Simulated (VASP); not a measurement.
Crystal: GeBi3.

```
CELL_PARAMETERS angstrom
0.00000 3.86682 3.86682
3.86682 0.00000 3.86682
3.86682 3.86682 0.00000
ATOMIC_POSITIONS crystal
Ge 0.00000 0.00000 0.00000
Bi 0.25000 0.25000 0.25000
Bi 0.75000 0.75000 0.75000
Bi 0.50000 0.50000 0.50000
```

Base run:

```yaml
Program: VASP 6.6.1
Functional: r2SCAN
Potentials_or_basis: VASP PAW PBE potentials, release 64 (Ge_d, Bi_d)
Cutoff: 550 eV
k_mesh: 4 × 4 × 4
Occupations: methfessel-paxton, width 0.1 eV
Spin: no spin polarisation
```

Its results: band gap on the k mesh zero (an odd number of electrons rules out a gap without spin polarisation); pressure -0.5 GPa.

Q: The run is repeated on the same cell with these changes: k mesh from 4 × 4 × 4 to 2 × 2 × 2. What comes out?

A: Band gap on the k mesh zero (an odd number of electrons rules out a gap without spin polarisation); pressure 1.4 GPa.

Caveats: some runs use coarse meshes; the PAW data sets were made with another functional, which shifts forces and pressure a little; spin-orbit coupling is left out, which moves the levels of the heavy elements.

Timing: of two timed runs behind this (r2SCAN single point; inputs of 4 atoms), the shorter took 2.6 min of wall time and the longer 2.8 min, on one MPI rank of Intel Xeon (Emerald Rapids) or Intel Xeon 8481C. Launch command: `mpirun -np 1 vasp_std > vasp.out`. The hosts were shared with other jobs.
